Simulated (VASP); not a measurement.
# MgO in VASP: notebook

Runs on MgO. Level: PBE. Tasks: single point, relaxation of the atoms.

All numbers are computed with VASP 6.6.1; they aren't measurements. Logs are shortened: lines on timing, memory, paths and dates and some standing lists are left out, and cuts for length are marked.

## Step 1: The cell of the first run

The cell holds a slab with vacuum, 36 atoms: a = 12.761 Å, b = 4.254 Å, c = 18.381 Å, α = 90.00°, β = 90.00°, γ = 90.00°.

## Step 2: Single point, PBE

The input, INCAR:

```
SYSTEM = MgO
ALGO = Normal
DIPOL = 0.5 0.5 0.197
EDIFF = 1E-6
ENCUT = 520
GGA = PE
IDIPOL = 3
ISIF = 2
ISMEAR = 0
LASPH = .TRUE.
LCHARG = .FALSE.
LDIPOL = .TRUE.
LREAL = Auto
LUSENCCL = .FALSE.
LWAVE = .FALSE.
NBANDS = 96
NELM = 60
PREC = Accurate
SIGMA = 0.05
```

The input, KPOINTS:

```
k-points
0
G
  2 6 1
  0 0 0
```

The input, POSCAR:

```
MgO
1.0
   12.7611135581      0.0000000000      0.0000000000
    0.0000000000      4.2537045194      0.0000000000
    0.0000000000      0.0000000000     18.3805567790
Mg O
18 18
Direct
    0.0000000000      0.0000000000      0.0816079740
    0.0000000000      0.5000000000      0.1975616149
    0.1666666667      0.0000000000      0.1975616149
    0.1666666667      0.5000000000      0.0816079740
    0.3333333333      0.0000000000      0.0816079740
    0.3333333333      0.5000000000      0.1975616149
    0.5000000000      0.0000000000      0.1975616149
    0.5000000000      0.5000000000      0.0816079740
    0.6666666667      0.0000000000      0.0816079740
    0.6666666667      0.5000000000      0.1975616149
    0.8333333333      0.0000000000      0.1975616149
    0.8333333333      0.5000000000      0.0816079740
    0.0000000000      0.0000000000      0.3117333571
    0.1666666667      0.5000000000      0.3117333571
    0.3333333333      0.0000000000      0.3117333571
    0.5000000000      0.5000000000      0.3117333571
    0.6666666667      0.0000000000      0.3117333571
    0.8333333333      0.5000000000      0.3117333571
    0.1666666667      0.0000000000      0.0816079740
    0.1666666667      0.5000000000      0.1971294784
    0.0000000000      0.0000000000      0.1971294784
    0.0000000000      0.5000000000      0.0816079740
    0.5000000000      0.0000000000      0.0816079740
    0.5000000000      0.5000000000      0.1971294784
    0.3333333333      0.0000000000      0.1971294784
    0.3333333333      0.5000000000      0.0816079740
    0.8333333333      0.0000000000      0.0816079740
    0.8333333333      0.5000000000      0.1971294784
    0.6666666667      0.0000000000      0.1971294784
    0.6666666667      0.5000000000      0.0816079740
    0.1666666667      0.0000000000      0.3144119425
    0.0000000000      0.5000000000      0.3144119425
    0.5000000000      0.0000000000      0.3144119425
    0.3333333333      0.5000000000      0.3144119425
    0.8333333333      0.0000000000      0.3144119425
    0.6666666667      0.5000000000      0.3144119425
```

Potentials or basis: VASP PAW PBE potentials, release 64 (Mg, O).

On the command line:

```sh
$ cat potpaw_PBE.64/Mg/POTCAR potpaw_PBE.64/O/POTCAR > POTCAR
$ mpirun -np 1 vasp_std > vasp.out
```

OUTCAR:

```text
SYSTEM = MgO
   EDIFF = 1E-6
   ENCUT = 520
   GGA = PE
   ISIF = 2
   ISMEAR = 0
   LASPH = .TRUE.
   LREAL = Auto
   NELM = 60
   PREC = Accurate

 ion  position               nearest neighbor table
   1  0.000  0.000  0.082-  21 2.12  22 2.13  22 2.13  27 2.13  19 2.13  12 3.01   4 3.01  12 3.01
                             4 3.01   2 3.01   2 3.01  11 3.01   3 3.01
   2  0.000  0.500  0.198-  21 2.13  21 2.13  28 2.13  20 2.13  22 2.13  32 2.15  13 2.99  13 2.99
                            18 2.99  14 2.99   3 3.01  11 3.01   3 3.01  11 3.01   1 3.01   1 3.01
   3  0.167  0.000  0.198-  25 2.13  20 2.13  20 2.13  21 2.13  19 2.13  31 2.15  15 2.99  14 2.99
                            14 2.99  13 2.99   6 3.01   6 3.01   2 3.01   2 3.01   5 3.01   4 3.01
   4  0.167  0.500  0.082-  20 2.12  26 2.13  19 2.13  19 2.13  22 2.13   5 3.01   5 3.01   1 3.01
                             1 3.01   6 3.01   3 3.01   3 3.01   2 3.01
   5  0.333  0.000  0.082-  25 2.12  19 2.13  26 2.13  26 2.13  23 2.13   4 3.01   4 3.01   8 3.01
                             8 3.01   3 3.01   6 3.01   6 3.01   7 3.01
   6  0.333  0.500  0.198-  20 2.13  25 2.13  25 2.13  24 2.13  26 2.13  34 2.15  14 2.99  15 2.99
                            15 2.99  16 2.99   3 3.01   3 3.01   7 3.01   7 3.01   4 3.01   5 3.01
   7  0.500  0.000  0.198-  24 2.13  24 2.13  29 2.13  25 2.13  23 2.13  33 2.15  16 2.99  16 2.99
                            17 2.99  15 2.99   6 3.01  10 3.01   6 3.01  10 3.01   8 3.01   8 3.01
   8  0.500  0.500  0.082-  24 2.12  23 2.13  23 2.13  30 2.13  26 2.13   9 3.01   5 3.01   9 3.01
                             5 3.01   7 3.01   7 3.01   6 3.01  10 3.01
   9  0.667  0.000  0.082-  29 2.12  27 2.13  30 2.13  30 2.13  23 2.13  12 3.01  12 3.01   8 3.01
[... 23 lines left out ...]
  23  0.500  0.000  0.082-   8 2.13   8 2.13   9 2.13   5 2.13   7 2.13
  24  0.500  0.500  0.197-  16 2.11   8 2.12   7 2.13   7 2.13   6 2.13  10 2.13
  25  0.333  0.000  0.197-  15 2.11   5 2.12   3 2.13   6 2.13   6 2.13   7 2.13
  26  0.333  0.500  0.082-   4 2.13   5 2.13   5 2.13   8 2.13   6 2.13
  27  0.833  0.000  0.082-   9 2.13  12 2.13  12 2.13   1 2.13  11 2.13
  28  0.833  0.500  0.197-  18 2.11  12 2.12  10 2.13  11 2.13  11 2.13   2 2.13
  29  0.667  0.000  0.197-  17 2.11   9 2.12  11 2.13  10 2.13  10 2.13   7 2.13
  30  0.667  0.500  0.082-  12 2.13   9 2.13   9 2.13   8 2.13  10 2.13
  31  0.167  0.000  0.314-  15 2.13  14 2.13  14 2.13  13 2.13   3 2.15
  32  0.000  0.500  0.314-  13 2.13  13 2.13  18 2.13  14 2.13   2 2.15
  33  0.500  0.000  0.314-  16 2.13  16 2.13  17 2.13  15 2.13   7 2.15
  34  0.333  0.500  0.314-  14 2.13  15 2.13  15 2.13  16 2.13   6 2.15
  35  0.833  0.000  0.314-  17 2.13  18 2.13  18 2.13  13 2.13  11 2.15
  36  0.667  0.500  0.314-  18 2.13  17 2.13  17 2.13  16 2.13  10 2.15

  LATTYP: Found a simple orthorhombic cell.
 ALAT       =     4.2537045194
 B/A-ratio  =     3.0000000000
 C/A-ratio  =     4.3210704211

  Lattice vectors:

 A1 = (   0.0000000000,  -4.2537045194,   0.0000000000)
 A2 = (  12.7611135581,   0.0000000000,   0.0000000000)
 A3 = (   0.0000000000,   0.0000000000,  18.3805567790)

Analysis of symmetry for initial positions (statically):
=====================================================================
 Subroutine PRICEL returns following result:

  LATTYP: Found a simple tetragonal cell.
 ALAT       =     3.0078233111
 C/A-ratio  =     6.1109163929

  Lattice vectors:

 A1 = (   2.1268522601,  -2.1268522597,   0.0000000000)
 A2 = (   2.1268522601,   2.1268522597,   0.0000000000)
 A3 = (   0.0000000000,   0.0000000000,  18.3805567790)

   6 primitive cells build up your supercell.

 Routine SETGRP: Setting up the symmetry group for a
 simple orthorhombic supercell.

 Subroutine GETGRP returns: Found  4 space group operations
 (whereof  4 operations were pure point group operations)
 out of a pool of  8 trial point group operations.

The static configuration has the point symmetry C_2v.

Analysis of symmetry for dynamics (positions and initial velocities):
=====================================================================
 Subroutine PRICEL returns following result:

  LATTYP: Found a simple tetragonal cell.
 ALAT       =     3.0078233111
 C/A-ratio  =     6.1109163929

  Lattice vectors:

 A1 = (   2.1268522601,  -2.1268522597,   0.0000000000)
 A2 = (   2.1268522601,   2.1268522597,   0.0000000000)
 A3 = (   0.0000000000,   0.0000000000,  18.3805567790)

   6 primitive cells build up your supercell.

 Routine SETGRP: Setting up the symmetry group for a
 simple orthorhombic supercell.

 Subroutine GETGRP returns: Found  4 space group operations
[... 53 lines left out ...]
     0.000000000  0.000000000  0.054405316     0.000000000  0.000000000  1.000000000

  Length of vectors
     0.039181534  0.039181534  0.054405316

  Shift w.r.t. Gamma in fractional coordinates (k-lattice)
[... 31 lines left out ...]
   LSORBIT =      F    spin-orbit coupling
   LASPH  =      T    aspherical Exc in radial PAW
   ENCUT  =  520.0 eV  38.22 Ry    6.18 a.u.  23.73  7.91 34.18*2*pi/ulx,y,z
   NELM   =     60;   NELMIN=  2; NELMDL= -5     # of ELM steps
   EDIFF  = 0.1E-05   stopping-criterion for ELM
   LREAL  =      T    real-space projection
   EDIFFG = 0.1E-04   stopping-criterion for IOM
   NSW    =      0    number of steps for IOM
   IBRION =     -1    ionic relax: 0-MD 1-quasi-New 2-CG
   NFREE  =      0    steps in history (QN), initial steepest desc. (CG)
   ISIF   =      2    stress and relaxation
   ISYM   =      2    0-nonsym 1-usesym 2-fastsym
   POTIM  = 0.5000    time-step for ionic-motion
   TEBEG  =    0.0;   TEEND  =   0.0 temperature during run
   PSTRESS=    0.0 pullay stress
   NELECT =     144.0000    total number of electrons
   NUPDOWN=      -1.0000    fix difference up-down
   EMIN   =  10.00;   EMAX   =-10.00  energy-range for DOS
   EFERMI =   0.00;   METHOD = LEGACY
   ISMEAR =     0;   SIGMA  =   0.05  broadening in eV -4-tet -1-fermi 0-gaus
   EFERMI_NEDOS =   21; number of points for ismear=-14 and -15
   IALGO  =     38    algorithm
   IMIX   =      4    mixing-type and parameters
     AMIX     =   0.40;   BMIX     =  1.00
     AMIX_MAG =   1.60;   BMIX_MAG =  1.00
  volume/ion in A,a.u.               =      27.71       187.03
  Fermi-wavevector in a.u.,A,eV,Ry     =   0.858732  1.622768 10.033209  0.737420
  Thomas-Fermi vector in A             =   1.975980
   LORBIT       =      0    0 simple, 1 ext, 2 COOP (PROOUT), +10 PAW based schemes
   GGA     = PE    functional components
   LHFCALC =     F    Hartree Fock is set to
   AEXX    =    0.0000 exact exchange contribution
   IVDW    =     0    specifies the selected vdW correction
   LEPSILON=     F    determine dielectric tensor
   LRPA    =     F    only Hartree local field effects (RPA)
 non-spin polarized calculation
 Gauss-broadening in eV      SIGMA  =   0.05
  energy-cutoff  :      520.00
  volume of cell :      997.73
 maximum number of plane-waves:     26940
 NGX is ok and might be reduce to    96

 dipolmoment           0.000000      0.000000     -0.000006 electrons x Angstroem

 number of electron     143.9999922 magnetization

 dipolmoment           0.000000      0.000000      0.127175 electrons x Angstroem

 Free energy of the ion-electron system (eV)
  ---------------------------------------------------
  ext. energy  EPLUGINS =         0.00000000
  ---------------------------------------------------
  free energy    TOTEN  =      -208.22076485 eV

  energy without entropy =     -208.22076485  energy(sigma->0) =     -208.22076485

 E-fermi :  -2.0013     XC(G=0):  -4.6195

 val. band max:       -2.2593401592   @ k =   0.0000   0.0000   0.0000
 cond. band min:       0.9651666597   @ k =   0.0000   0.0000   0.0000
 fundamental gap:      3.2245068188
 Fermi energy:        -2.0013424635

 k-point     1 :       0.0000    0.0000    0.0000
  band No.  band energies     occupation
      1     -18.9977      2.00000
      2     -18.6875      2.00000
      3     -18.6875      2.00000
      4     -18.2372      2.00000
      5     -18.0970      2.00000
      6     -18.0970      2.00000
[... 685 lines left out ...]
     83       4.5985      0.00000
     84       4.5985      0.00000
 [bands above 84 left out]

------------------------ aborting loop because EDIFF is reached ----------------------------------------

 vacuum level on the upper side and lower side of the slab       (xc-potential included)         0.020        -0.393

  FORCE on cell =-STRESS in cart. coord.  units (eV):
  Direction    XX          YY          ZZ          XY          YZ          ZX
  --------------------------------------------------------------------------------------
  -------------------------------------------------------------------------------------
  Total      -24.1015956    -24.1016062     -0.9204522      0.0000000      0.0000000      0.0000000
  in kB      -38.7027499    -38.7027668     -1.4780778      0.0000000      0.0000000      0.0000000
  external PRESSURE =     -26.2945315 kB  Pullay stress =       0.0000000 kB

 VOLUME and BASIS-vectors are now :
 -----------------------------------------------------------------------------
  energy-cutoff  :      520.00
  volume of cell :      997.73
      direct lattice vectors                 reciprocal lattice vectors
    12.761113558  0.000000000  0.000000000     0.078363067  0.000000000  0.000000000
     0.000000000  4.253704519  0.000000000     0.000000000  0.235089202  0.000000000
     0.000000000  0.000000000 18.380556779     0.000000000  0.000000000  0.054405316

 POSITION                                       TOTAL-FORCE (eV/Angst)
 -----------------------------------------------------------------------------------
      0.00000      0.00000      1.50000         0.000000      0.000000      0.452571
      0.00000      2.12685      3.63129         0.000000     -0.000000      0.000576
      2.12685      0.00000      3.63129         0.000000      0.000000      0.000576
      2.12685      2.12685      1.50000         0.000000      0.000000      0.452571
      4.25370      0.00000      1.50000         0.000000      0.000000      0.452571
      4.25370      2.12685      3.63129         0.000000      0.000000      0.000576
[... 28 lines left out ...]
     10.63426      0.00000      5.77907         0.000000      0.000000      0.006425
      8.50741      2.12685      5.77907         0.000000     -0.000000      0.006425
 -----------------------------------------------------------------------------------
    total drift:                                0.000000     -0.000000      0.045618

  FREE ENERGIE OF THE ION-ELECTRON SYSTEM (eV)
  ---------------------------------------------------
  free  energy   TOTEN  =      -208.2207648550 eV

  energy  without entropy=     -208.2207648550  energy(sigma->0) =     -208.22076485

 vacuum level on the upper side and lower side of the slab         2.858         2.442
```

Wall time 2.9 min (1 × NVIDIA H100 80GB with 1 thread of AMD EPYC 7R13 (Zen 3), shared host); peak memory 1.9 GiB.

What came out:

```
Free energy            : -208.2208 eV
Largest force          : 0.453 eV/Å
Band gap on the k mesh : 3.22 eV
```

Forces in eV/Å, atoms in the order of the input:
```
Mg   0.000  0.000  0.453
Mg   0.000  0.000  0.001
Mg   0.000  0.000  0.001
Mg   0.000  0.000  0.453
Mg   0.000  0.000  0.453
Mg   0.000  0.000  0.001
Mg   0.000  0.000  0.001
Mg   0.000  0.000  0.453
Mg   0.000  0.000  0.453
Mg   0.000  0.000  0.001
Mg   0.000  0.000  0.001
Mg   0.000  0.000  0.453
Mg   0.000  0.000 -0.026
Mg   0.000  0.000 -0.026
Mg   0.000  0.000 -0.026
Mg   0.000  0.000 -0.026
Mg   0.000  0.000 -0.026
Mg   0.000  0.000 -0.026
O    0.000  0.000 -0.437
O    0.000  0.000  0.003
O    0.000  0.000  0.003
O    0.000  0.000 -0.437
O    0.000  0.000 -0.437
O    0.000  0.000  0.003
O    0.000  0.000  0.003
O    0.000  0.000 -0.437
O    0.000  0.000 -0.437
O    0.000  0.000  0.003
O    0.000  0.000  0.003
O    0.000  0.000 -0.437
O    0.000  0.000  0.006
O    0.000  0.000  0.006
O    0.000  0.000  0.006
O    0.000  0.000  0.006
O    0.000  0.000  0.006
O    0.000  0.000  0.006
```

Levels at points of the mesh, in eV from the valence-band top:
| k point | band 68 | band 69 | band 70 | band 71 | band 72 | band 73 | band 74 | band 75 | band 76 | band 77 |
| --- | --- | --- | --- | --- | --- | --- | --- | --- | --- | --- |
| (0.00, 0.00, 0.00) | -0.38 | -0.13 | -0.13 | 0.00 | 0.00 | 3.22 | 3.89 | 4.37 | 4.37 | 4.81 |
| (0.50, 0.00, 0.00) | -0.30 | -0.16 | -0.16 | -0.13 | -0.13 | 3.60 | 3.60 | 4.13 | 4.13 | 5.33 |
| (0.00, 0.50, 0.00) | -0.30 | -0.29 | -0.29 | -0.29 | -0.29 | 5.37 | 5.37 | 5.83 | 5.83 | 5.97 |
| (0.50, 0.50, 0.00) | -0.37 | -0.37 | -0.37 | -0.19 | -0.19 | 5.53 | 5.53 | 5.53 | 5.53 | 5.98 |

## Step 3: Relaxation of the atoms, PBE

The input, INCAR:

```
  PREC = Accurate
  ENCUT = 520
  EDIFF = 1E-7
  ISMEAR = 0
  SIGMA = 0.05
  LREAL = Auto
  LASPH = True
  NELM = 60
  ALGO = Normal
  ISIF = 2
  LWAVE = False
  LCHARG = False
  LDIPOL = True
  IDIPOL = 3
  DIPOL = 0.5 0.5 0.197
  GGA = PE
  IBRION = 2
  NSW = 65
  EDIFFG = -0.02
  LUSENCCL = False
```

The input, KPOINTS:

```
Automatic mesh
0
Gamma
  2 6 1
```

The input, POSCAR:

```
MgO
1.0
   12.7611135581      0.0000000000      0.0000000000
    0.0000000000      4.2537045194      0.0000000000
    0.0000000000      0.0000000000     18.3805567790
Mg O
18 18
Selective dynamics
Direct
    0.0000000000      0.0000000000      0.0816079740  F F F
    0.0000000000      0.5000000000      0.1973200433  T T T
    0.1666666667      0.0000000000      0.1973200433  T T T
    0.1666666667      0.5000000000      0.0816079740  F F F
    0.3333333333      0.0000000000      0.0816079740  F F F
    0.3333333333      0.5000000000      0.1973200433  T T T
    0.5000000000      0.0000000000      0.1973200433  T T T
    0.5000000000      0.5000000000      0.0816079740  F F F
    0.6666666667      0.0000000000      0.0816079740  F F F
    0.6666666667      0.5000000000      0.1973200433  T T T
    0.8333333333      0.0000000000      0.1973200433  T T T
    0.8333333333      0.5000000000      0.0816079740  F F F
    0.0000000000      0.0000000000      0.3130321126  T T T
    0.1666666667      0.5000000000      0.3130321126  T T T
    0.3333333333      0.0000000000      0.3130321126  T T T
    0.5000000000      0.5000000000      0.3130321126  T T T
    0.6666666667      0.0000000000      0.3130321126  T T T
    0.8333333333      0.5000000000      0.3130321126  T T T
    0.1666666667      0.0000000000      0.0816079740  F F F
    0.1666666667      0.5000000000      0.1973200433  T T T
    0.0000000000      0.0000000000      0.1973200433  T T T
    0.0000000000      0.5000000000      0.0816079740  F F F
    0.5000000000      0.0000000000      0.0816079740  F F F
    0.5000000000      0.5000000000      0.1973200433  T T T
    0.3333333333      0.0000000000      0.1973200433  T T T
    0.3333333333      0.5000000000      0.0816079740  F F F
    0.8333333333      0.0000000000      0.0816079740  F F F
    0.8333333333      0.5000000000      0.1973200433  T T T
    0.6666666667      0.0000000000      0.1973200433  T T T
    0.6666666667      0.5000000000      0.0816079740  F F F
    0.1666666667      0.0000000000      0.3130321126  T T T
    0.0000000000      0.5000000000      0.3130321126  T T T
    0.5000000000      0.0000000000      0.3130321126  T T T
    0.3333333333      0.5000000000      0.3130321126  T T T
    0.8333333333      0.0000000000      0.3130321126  T T T
    0.6666666667      0.5000000000      0.3130321126  T T T
```

Potentials or basis: VASP PAW PBE potentials, release 64 (Mg, O).

On the command line:

```sh
$ cat potpaw_PBE.64/Mg/POTCAR potpaw_PBE.64/O/POTCAR > POTCAR
$ mpirun -np 1 vasp_std > vasp.out
```

Wall time 8.9 min (1 × NVIDIA H100 80GB with 1 thread of AMD EPYC 7R13 (Zen 3), shared host); peak memory 1.9 GiB.

The run converged. Its results:

```
Free energy               : -208.2209 eV
Energy gained by relaxing : 1.9 meV/atom
Ionic steps               : 4
Band gap on the k mesh    : 3.23 eV
```

Step by step:
```
step  energy change (eV)  largest force on free atoms (eV/Å)  pressure (GPa)
   1              0.0000                              0.4679           -2.65
   2             -0.0670                              0.0887           -2.62
   3             -0.0676                              0.0988           -2.62
   4             -0.0699                              0.0177           -2.62
```

Final structure:
```cif
data_structure
_symmetry_space_group_name_H-M 'P 1'
_symmetry_Int_Tables_number 1
_cell_length_a 12.7611
_cell_length_b 4.2537
_cell_length_c 18.3806
_cell_angle_alpha 90.000
_cell_angle_beta 90.000
_cell_angle_gamma 90.000
_cell_volume 997.73
loop_
_atom_site_label
_atom_site_type_symbol
_atom_site_fract_x
_atom_site_fract_y
_atom_site_fract_z
_atom_site_occupancy
Mg1 Mg 0.00000 0.00000 0.08161 1
Mg2 Mg 0.00000 0.50000 0.19758 1
Mg3 Mg 0.16667 0.00000 0.19758 1
Mg4 Mg 0.16667 0.50000 0.08161 1
Mg5 Mg 0.33333 0.00000 0.08161 1
Mg6 Mg 0.33333 0.50000 0.19758 1
Mg7 Mg 0.50000 0.00000 0.19758 1
Mg8 Mg 0.50000 0.50000 0.08161 1
Mg9 Mg 0.66667 0.00000 0.08161 1
Mg10 Mg 0.66667 0.50000 0.19758 1
Mg11 Mg 0.83333 0.00000 0.19758 1
Mg12 Mg 0.83333 0.50000 0.08161 1
Mg13 Mg 0.00000 0.00000 0.31160 1
Mg14 Mg 0.16667 0.50000 0.31160 1
Mg15 Mg 0.33333 0.00000 0.31160 1
Mg16 Mg 0.50000 0.50000 0.31160 1
Mg17 Mg 0.66667 0.00000 0.31160 1
Mg18 Mg 0.83333 0.50000 0.31160 1
O1 O 0.16667 0.00000 0.08161 1
O2 O 0.16667 0.50000 0.19705 1
O3 O 0.00000 0.00000 0.19705 1
O4 O 0.00000 0.50000 0.08161 1
O5 O 0.50000 0.00000 0.08161 1
O6 O 0.50000 0.50000 0.19705 1
O7 O 0.33333 0.00000 0.19705 1
O8 O 0.33333 0.50000 0.08161 1
O9 O 0.83333 0.00000 0.08161 1
O10 O 0.83333 0.50000 0.19705 1
O11 O 0.66667 0.00000 0.19705 1
O12 O 0.66667 0.50000 0.08161 1
O13 O 0.16667 0.00000 0.31439 1
O14 O 0.00000 0.50000 0.31439 1
O15 O 0.50000 0.00000 0.31439 1
O16 O 0.33333 0.50000 0.31439 1
O17 O 0.83333 0.00000 0.31439 1
O18 O 0.66667 0.50000 0.31439 1
```

Levels at points of the mesh, in eV from the valence-band top:
| k point | band 70 | band 71 | band 72 | band 73 | band 74 | band 75 |
| --- | --- | --- | --- | --- | --- | --- |
| (0.00, 0.00, 0.00) | -0.13 | 0.00 | 0.00 | 3.23 | 3.90 | 4.38 |
| (0.50, 0.00, 0.00) | -0.16 | -0.13 | -0.13 | 3.61 | 3.61 | 4.14 |
| (0.00, 0.50, 0.00) | -0.29 | -0.29 | -0.29 | 5.38 | 5.38 | 5.84 |
| (0.50, 0.50, 0.00) | -0.38 | -0.19 | -0.19 | 5.53 | 5.53 | 5.53 |
